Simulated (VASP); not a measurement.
# Sc3WS2 (an interface model) in VASP: single point with PBEsol+D3(BJ)

Aim: the single point of Sc3WS2 (an interface model) with PBEsol+D3(BJ).

Program: VASP 6.6.1. These are calculated values, not measurements. Logs are shortened: lines on timing, memory, paths and dates and some standing lists are left out, and cuts for length are marked.

## 1. The cell of the first run

The cell holds layers of an interface, 6 atoms: a = 3.124 Å, b = 3.124 Å, c = 25.048 Å, α = 90.00°, β = 90.00°, γ = 120.00°.

## 2. Single point, PBEsol+D3(BJ)

Contents of INCAR:

```
SYSTEM = Sc3WS2
PREC = Accurate
ENCUT = 400
EDIFF = 1E-6
ISMEAR = 1
SIGMA = 0.1
LREAL = .FALSE.
LASPH = .TRUE.
NELM = 120
ALGO = Normal
ISIF = 2
LWAVE = .FALSE.
LCHARG = .FALSE.
LDIPOL = .TRUE.
IDIPOL = 3
DIPOL = 0.5 0.5 0.515
GGA = PS
IVDW = 12
NBANDS = 38
GGA_COMPAT = .FALSE.
NELMDL = -8
```

Contents of KPOINTS:

```
regular mesh
0
G
  8 8 1
  0 0 0
```

Contents of POSCAR:

```
Sc3WS2
1.0
    3.1238468293      0.0000000000      0.0000000000
   -1.5619234146      2.7053307117      0.0000000000
    0.0000000000      0.0000000000     25.0476861761
Sc S W
3 2 1
Direct
    0.3333333333      0.6666666667      0.2794669316
    0.6666666667      0.3333333333      0.3803866966
    0.3333333333      0.6666666667      0.4823412002
    0.3333333333      0.6666666667      0.5852361995
    0.3333333333      0.6666666667      0.7119716613
    0.6666666667      0.3333333333      0.6493246740
```

Potentials or basis: VASP PAW PBE potentials, release 64 (Sc_sv, S, W_sv).

The run is started by

```bash
cat potpaw_PBE.64/Sc_sv/POTCAR potpaw_PBE.64/S/POTCAR potpaw_PBE.64/W_sv/POTCAR > POTCAR
mpirun -np 1 vasp_std > vasp.out
```

OUTCAR:

```text
SYSTEM = Sc3WS2
   PREC = Accurate
   ENCUT = 400
   EDIFF = 1E-6
   ISMEAR = 1
   LREAL = .FALSE.
   LASPH = .TRUE.
   NELM = 120
   ISIF = 2
   GGA = PS
   IVDW = 12
   NELMDL = -8
 IVDW          = 12

 ion  position               nearest neighbor table
   1  0.333  0.667  0.279-   2 3.11   2 3.11   2 3.11
   2  0.667  0.333  0.380-   1 3.11   1 3.11   1 3.11   3 3.13   3 3.13   3 3.13
   3  0.333  0.667  0.482-   4 2.58   2 3.13   2 3.13   2 3.13
   4  0.333  0.667  0.585-   6 2.41   6 2.41   6 2.41   3 2.58
   5  0.333  0.667  0.712-   6 2.39   6 2.39   6 2.39
   6  0.667  0.333  0.649-   5 2.39   5 2.39   5 2.39   4 2.41   4 2.41   4 2.41

  LATTYP: Found a hexagonal cell.
 ALAT       =     3.1238468293
 C/A-ratio  =     8.0182184162

  Lattice vectors:

 A1 = (   3.1238468293,   0.0000000000,   0.0000000000)
 A2 = (  -1.5619234146,   2.7053307117,   0.0000000000)
 A3 = (   0.0000000000,   0.0000000000,  25.0476861761)

Analysis of symmetry for initial positions (statically):
=====================================================================
 Subroutine PRICEL returns:
 Original cell was already a primitive cell.

 Routine SETGRP: Setting up the symmetry group for a
 hexagonal supercell.

 Subroutine GETGRP returns: Found  6 space group operations
 (whereof  6 operations were pure point group operations)
 out of a pool of 24 trial point group operations.

The static configuration has the point symmetry C_3v.

Analysis of symmetry for dynamics (positions and initial velocities):
=====================================================================
 Subroutine PRICEL returns:
 Original cell was already a primitive cell.

 Routine SETGRP: Setting up the symmetry group for a
 hexagonal supercell.

 Subroutine GETGRP returns: Found  6 space group operations
 (whereof  6 operations were pure point group operations)
 out of a pool of 24 trial point group operations.

The dynamic configuration has the point symmetry C_3v.

 Subroutine INISYM returns: Found  6 space group operations
 (whereof  6 operations are pure point group operations),
 and found     1 'primitive' translations

----------------------------------------------------------------------------------------

                                     Primitive cell

  volume of cell :     211.6790

  direct lattice vectors                    reciprocal lattice vectors
     3.123846829  0.000000000  0.000000000     0.320118128  0.184820288  0.000000000
    -1.561923415  2.705330712  0.000000000     0.000000000  0.369640575  0.000000000
     0.000000000  0.000000000 25.047686176     0.000000000  0.000000000  0.039923847

  length of vectors
     3.123846829  3.123846829 25.047686176     0.369640575  0.369640575  0.039923847

  position of ions in fractional coordinates (direct lattice)
     0.333333333  0.666666667  0.279466932
     0.666666667  0.333333333  0.380386697
     0.333333333  0.666666667  0.482341200
     0.333333333  0.666666667  0.585236200
     0.333333333  0.666666667  0.711971661
     0.666666667  0.333333333  0.649324674

  ion indices of the primitive-cell ions
   primitive index   ion index
                 1           1
                 2           2
                 3           3
                 4           4
                 5           5
                 6           6

----------------------------------------------------------------------------------------

 KPOINTS: regular mesh

Automatic generation of k-mesh.
 Grid dimensions read from file:
 generate k-points for:    8    8    1

 Generating k-lattice:

  Cartesian coordinates                     Fractional coordinates (reciprocal lattice)
     0.040014766  0.023102536  0.000000000     0.125000000 -0.000000000  0.000000000
     0.000000000  0.046205072  0.000000000     0.000000000  0.125000000  0.000000000
     0.000000000  0.000000000  0.039923847     0.000000000  0.000000000  1.000000000

  Length of vectors
     0.046205072  0.046205072  0.039923847

  Shift w.r.t. Gamma in fractional coordinates (k-lattice)
     0.000000000  0.000000000  0.000000000

 Subroutine IBZKPT returns following result:
 ===========================================

 Found     10 irreducible k-points:

 Following reciprocal coordinates:
            Coordinates               Weight
  0.000000  0.000000  0.000000      1.000000
  0.125000 -0.000000  0.000000      6.000000
  0.250000 -0.000000  0.000000      6.000000
  0.375000 -0.000000  0.000000      6.000000
  0.500000 -0.000000  0.000000      3.000000
  0.125000  0.125000  0.000000      6.000000
  0.250000  0.125000  0.000000     12.000000
  0.375000  0.125000  0.000000     12.000000
  0.250000  0.250000  0.000000      6.000000
  0.375000  0.250000  0.000000      6.000000
   k-points           NKPTS =     10   k-points in BZ     NKDIM =     10   number of bands    NBANDS=     38
   number of dos      NEDOS =    301   number of ions     NIONS =      6
   total plane-waves  NPLWV =  67200
   dimension x,y,z NGX =    20 NGY =   20 NGZ =  168
   dimension x,y,z NGXF=    40 NGYF=   40 NGZF=  336
   ions per type =               3   2   1
   NGX,Y,Z   is equivalent  to a cutoff of  10.64, 10.64, 11.15 a.u.
   NGXF,Y,Z  is equivalent  to a cutoff of  21.29, 21.29, 22.30 a.u.
 SYSTEM =  Sc3WS2
   PREC   = accura    normal or accurate (medium, high low for compatibility)
   ISTART =      0    job   : 0-new  1-cont  2-samecut
   ICHARG =      2    charge: 1-file 2-atom 10-const
   ISPIN  =      1    spin polarized calculation?
   LNONCOLLINEAR =      F non collinear calculations
   LSORBIT =      F    spin-orbit coupling
   LASPH  =      T    aspherical Exc in radial PAW
   ENCUT  =  400.0 eV  29.40 Ry    5.42 a.u.   5.09  5.09 40.85*2*pi/ulx,y,z
   NELM   =    120;   NELMIN=  2; NELMDL= -8     # of ELM steps
   EDIFF  = 0.1E-05   stopping-criterion for ELM
   LREAL  =      F    real-space projection
   EDIFFG = 0.1E-04   stopping-criterion for IOM
   NSW    =      0    number of steps for IOM
   IBRION =     -1    ionic relax: 0-MD 1-quasi-New 2-CG
   NFREE  =      0    steps in history (QN), initial steepest desc. (CG)
   ISIF   =      2    stress and relaxation
   ISYM   =      2    0-nonsym 1-usesym 2-fastsym
   POTIM  = 0.5000    time-step for ionic-motion
   TEBEG  =    0.0;   TEEND  =   0.0 temperature during run
   PSTRESS=    0.0 pullay stress
   NELECT =      59.0000    total number of electrons
   NUPDOWN=      -1.0000    fix difference up-down
   EMIN   =  10.00;   EMAX   =-10.00  energy-range for DOS
   EFERMI =   0.00;   METHOD = LEGACY
   ISMEAR =     1;   SIGMA  =   0.10  broadening in eV -4-tet -1-fermi 0-gaus
   EFERMI_NEDOS =   21; number of points for ismear=-14 and -15
   IALGO  =     38    algorithm
   IMIX   =      4    mixing-type and parameters
     AMIX     =   0.40;   BMIX     =  1.00
     AMIX_MAG =   1.60;   BMIX_MAG =  1.00
  volume/ion in A,a.u.               =      35.28       238.08
  Fermi-wavevector in a.u.,A,eV,Ry     =   1.069382  2.020839 15.559326  1.143578
  Thomas-Fermi vector in A             =   2.205060
   LORBIT       =      0    0 simple, 1 ext, 2 COOP (PROOUT), +10 PAW based schemes
   GGA     = PS    functional components
   LHFCALC =     F    Hartree Fock is set to
   AEXX    =    0.0000 exact exchange contribution
   IVDW    =    12    specifies the selected vdW correction
   LEPSILON=     F    determine dielectric tensor
   LRPA    =     F    only Hartree local field effects (RPA)
 non-spin polarized calculation
 Methfessel and Paxton  Order N= 1 SIGMA  =   0.10
  energy-cutoff  :      400.00
  volume of cell :      211.68
 maximum number of plane-waves:      3875
   NGX = 11   NGY = 11   NGZ = 81

 dipolmoment           0.000000      0.000000     -0.010260 electrons x Angstroem

 number of electron      58.9999999 magnetization

 dipolmoment           0.000000      0.000000      0.037019 electrons x Angstroem

 Free energy of the ion-electron system (eV)
  ---------------------------------------------------
  ext. energy  EPLUGINS =         0.00000000
  ---------------------------------------------------
  free energy    TOTEN  =       -44.00382225 eV

  energy without entropy =      -44.00636203  energy(sigma->0) =      -44.00466884

 E-fermi :   1.6888     XC(G=0):  -6.5088

 val. band max:        1.6496089472   @ k =   0.2500   0.2500   0.0000
 cond. band min:       1.7230199560   @ k =   0.0000   0.0000   0.0000
 fundamental gap:      0.0734110088
 Fermi energy:         1.6888109985

 k-point     1 :       0.0000    0.0000    0.0000
  band No.  band energies     occupation
      1     -73.4464      2.00000
      2     -47.5447      2.00000
      3     -47.3204      2.00000
      4     -46.9877      2.00000
      5     -37.7408      2.00000
      6     -37.5310      2.00000
[... 30 lines left out ...]
     37       3.4203     -0.00000
     38       3.5463     -0.00000

 k-point     2 :       0.1250   -0.0000    0.0000
  band No.  band energies     occupation
      1     -73.4431      2.00000
      2     -47.5343      2.00000
      3     -47.3098      2.00000
      4     -46.9779      2.00000
      5     -37.7297      2.00000
      6     -37.5923      2.00000
[... 30 lines left out ...]
     37       3.5501     -0.00000
     38       3.5839     -0.00000

 k-point     3 :       0.2500   -0.0000    0.0000
  band No.  band energies     occupation
      1     -73.4353      2.00000
      2     -47.5092      2.00000
      3     -47.2843      2.00000
      4     -46.9542      2.00000
      5     -37.7380      2.00000
      6     -37.7025      2.00000
[... 30 lines left out ...]
     37       3.7546      0.00000
[... 207 lines left out ...]
 k-point     9 :       0.2500    0.2500    0.0000
  band No.  band energies     occupation
      1     -73.4242      2.00000
      2     -47.4735      2.00000
      3     -47.2480      2.00000
      4     -46.9204      2.00000
      5     -37.8632      2.00000
      6     -37.7049      2.00000
[... 30 lines left out ...]
     37       3.7036      0.00000
     38       3.9620      0.00000

 k-point    10 :       0.3750    0.2500    0.0000
  band No.  band energies     occupation
      1     -73.4219      2.00000
      2     -47.4661      2.00000
      3     -47.2405      2.00000
      4     -46.9134      2.00000
      5     -37.8675      2.00000
      6     -37.7523      2.00000
[... 30 lines left out ...]
     37       3.8427      0.00000
     38       4.0068      0.00000

------------------------ aborting loop because EDIFF is reached ----------------------------------------

 vacuum level on the upper side and lower side of the slab       (xc-potential included)         0.235        -0.665

 Edisp (eV)   -2.11341

 E8    (eV) :    -1.4647

  FORCE on cell =-STRESS in cart. coord.  units (eV):
  Direction    XX          YY          ZZ          XY          YZ          ZX
  --------------------------------------------------------------------------------------
  -------------------------------------------------------------------------------------
  Total       0.45112     0.45112     0.06896     0.00000     0.00000    -0.00000
  in kB       3.41445     3.41445     0.52195     0.00000     0.00000    -0.00000
  external pressure =        2.45 kB  Pullay stress =        0.00 kB

 VOLUME and BASIS-vectors are now :
 -----------------------------------------------------------------------------
  energy-cutoff  :      400.00
  volume of cell :      211.68
      direct lattice vectors                 reciprocal lattice vectors
     3.123846829  0.000000000  0.000000000     0.320118128  0.184820288  0.000000000
    -1.561923415  2.705330712  0.000000000     0.000000000  0.369640575  0.000000000
     0.000000000  0.000000000 25.047686176     0.000000000  0.000000000  0.039923847

 POSITION                                       TOTAL-FORCE (eV/Angst)
 -----------------------------------------------------------------------------------
     -0.00000      1.80355      7.00000         0.000000     -0.000000     -0.003720
      1.56192      0.90178      9.52781        -0.000000     -0.000000     -0.002393
     -0.00000      1.80355     12.08153         0.000000     -0.000000     -0.018217
     -0.00000      1.80355     14.65881         0.000000      0.000000     -0.008068
     -0.00000      1.80355     17.83324         0.000000     -0.000000      0.028162
      1.56192      0.90178     16.26408        -0.000000      0.000000      0.004236
 -----------------------------------------------------------------------------------
    total drift:                               -0.000001     -0.000000     -0.001843

  FREE ENERGIE OF THE ION-ELECTRON SYSTEM (eV)
  ---------------------------------------------------
  free  energy   TOTEN  =       -46.1172335674 eV

  energy  without entropy=      -46.1197733455  energy(sigma->0) =      -46.11808016

 vacuum level on the upper side and lower side of the slab         5.993         5.062
```

It took 4.9 min on 1 thread of Intel Xeon (Emerald Rapids), shared host; peak memory 0.27 GiB.

What came out:

- Free energy: -46.1172 eV
- Largest force: 0.028 eV/Å
- Band gap on the k mesh: zero (an odd number of electrons rules out a gap without spin polarisation)
- Dispersion energy per atom: -0.352 eV

Forces on the atoms (eV/Å):
```
Sc   0.000  0.000 -0.004
Sc   0.000  0.000 -0.002
Sc   0.000  0.000 -0.018
S    0.000  0.000 -0.008
S    0.000  0.000  0.028
W    0.000  0.000  0.004
```

Levels at points of the mesh, in eV from the Fermi level:
```tsv
k point	band 25	band 26	band 27	band 28	band 29	band 30	band 31	band 32	band 33	band 34
(0.00, 0.00, 0.00)	-2.86	-2.86	-2.23	-1.73	0.03	0.71	1.32	1.32	1.40	1.61
(0.50, 0.00, 0.00)	-2.47	-1.53	-1.43	-1.20	-0.53	-0.23	0.45	0.72	1.48	1.67
```

Caveat: the PAW data sets were made with another functional, which shifts forces and pressure a little; spin-orbit coupling is left out, which moves the levels of the heavy elements.

The gap in the log of VASP goes by the Fermi energy; the results here count the filled bands.